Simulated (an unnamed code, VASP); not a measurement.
**Two plane-wave programs on H2CF2**

```
F C H
1.0
    14.00000    0.00000    0.00000
     0.00000   14.50000    0.00000
     0.00000    0.00000   15.00000
F C H
2 1 2
Direct
  0.41989 0.44735 0.49110
  0.57878 0.45274 0.48992
  0.49738 0.50489 0.49559
  0.49665 0.54017 0.56052
  0.49517 0.55223 0.43831
```

Alike in both runs: functional PBE; dispersion D3(BJ); k mesh 1 × 1 × 1; occupations gaussian, width 0.005 eV; no spin polarisation.

The unnamed code relaxed the structure, and its values are those at the end. VASP's run is a single point on that final structure, the one shown.

```csv
,VASP,unnamed code
version,VASP 6.6.1,unnamed code
potentials or method,"VASP PAW PBE potentials, release 64 (F, C, H)","scalar-relativistic, plane waves, PAW"
plane-wave cutoff (eV),520,420
valence electrons in the cell,20,20
```

```csv
,VASP,unnamed code,unnamed code less VASP
gap on the k mesh at the Fermi level (eV),7.70,7.69,-0.008
rms of the force components (eV/Å),0.171,0.000,-0.1706
```

One of these differences is far larger than is usual between the two programs; its cause wasn't traced.

Cost of the runs:

|  | unnamed code | VASP |
| --- | --- | --- |
| wall time | 15 s | not given |
| run on | 4 threads | 1 core |
| processor | Arm Neoverse V1 | Intel Xeon Platinum 8488C (Sapphire Rapids) |
| launch command | `dft run input.yaml --threads 4 --pin off --max-ram 11264MiB --backend cpu --events-out ev --progress --plain --runs-dir out` | `mpirun -np 1 vasp_gam > vasp.out` |

Each run was timed once on a shared host, so it is rough. The unnamed code's time covers its whole relaxation, of 6 steps. The unnamed code was a development build.
